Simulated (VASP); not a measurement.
Runs of VASP 6.6.1 on GaSb. The structure is that of space group F-43m (No. 216), or close to it. The cells are those of the table. 

```tsv
level	spin	cell	cutoff (eV)	gap on the mesh (eV)	pressure (GPa)
PBE	non-collinear, zero start, SOC	a = 4.394 Å, angles 60.0°, 2 atoms	500	-	0.1
PBE	off	a = 4.536 Å, angles 60.0°, 2 atoms	500	none	-3.3
r2SCAN	off	a = 4.394 Å, angles 60.0°, 2 atoms	550	0.10	(b)
PBE	off	a = 4.349 Å, angles 60.0°, 2 atoms	500	none	(a)
```

Alike in all rows: task single point; potentials or basis VASP PAW PBE potentials, release 64 (Ga_d, Sb); k mesh 12 × 12 × 12; smearing gaussian 0.1 eV.

**Question.** Fill in the values left out.

**Answer.** (a) 1.5; (b) -1.9.

Caveats: semilocal functionals underestimate gaps, and a narrow one can read as zero (at least some runs); spin-orbit coupling is left out, which moves the levels of the heavy elements (at least some runs); the cell stands under tension (at least some runs); the PAW data sets were made with another functional, which shifts forces and pressure a little (at least some runs).

A k mesh can miss the band edges, and rows without SOC leave out spin-orbit coupling on Ga, Sb.

A gap of «none» marks levels without a gap at the run's occupations.

Wall-clock times with 2 atoms in the input: PBE single point (2 runs), 30 to 49 s each on one MPI rank of Intel Xeon 8481C; PBE single point with spin-orbit coupling, 6 min on one MPI rank of virtual AMD Turin; r2SCAN single point, 6.9 min on one MPI rank of virtual AMD Turin. This isn't a like-for-like benchmark. The hosts were shared, so the times are rough.
